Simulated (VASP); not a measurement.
A run of VASP 6.6.1:

The input POSCAR:

```
TiH
1.0
    2.9474928546      0.0000000000      0.0000000000
    0.0000000000      2.9474928546      0.0000000000
    0.0000000000      0.0000000000      4.5681404800
Ti H
2 2
Direct
    0.5000000000      0.0000000000      0.5000000000
    0.0000000000      0.5000000000      0.0000000000
    0.0000000000      0.0000000000      0.2500000000
    0.0000000000      0.0000000000      0.7500000000
```

Contents of INCAR.step1:

```
ALGO = Normal
EDIFF = 1E-5
EDIFFG = -0.005
ENCUT = 550
GGA = PE
GGA_COMPAT = F
IBRION = 2
ISIF = 3
ISMEAR = 0
LASPH = T
LCHARG = F
LREAL = F
LWAVE = T
NELM = 120
NELMIN = 4
NSW = 100
PREC = Accurate
SIGMA = 0.1
```

File INCAR.step2:

```
ALGO = Normal
EDIFF = 1E-7
EDIFFG = -0.02
ENCUT = 550
GGA_COMPAT = F
IBRION = 2
ISIF = 3
ISMEAR = 0
ISTART = 1
LASPH = T
LCHARG = F
LMIXTAU = T
LREAL = F
LWAVE = F
METAGGA = R2SCAN
NELM = 120
NELMIN = 4
NSW = 90
PREC = Accurate
SIGMA = 0.1
```

KPOINTS

```
k-points
0
Gamma
  12 12 8
```

Potentials or basis: VASP PAW PBE potentials, release 64 (Ti_sv, H).

The run is started by

```console
$ cat potpaw_PBE.64/Ti_sv/POTCAR potpaw_PBE.64/H/POTCAR > POTCAR
$ cp INCAR.step1 INCAR
$ mpirun -np 1 vasp_std > vasp.out
$ cp INCAR.step2 INCAR
$ mpirun -np 1 vasp_std > vasp.out
```

Hardware: 1 thread of Oxide Virtual Turin-like Processor (shared host).

Task: How long does it take, and how much memory?

Result: Wall time 18 min on 1 thread of Oxide Virtual Turin-like Processor, with other jobs on the host, peak memory 0.19 GiB. Counts: k points 140, ion steps 1.
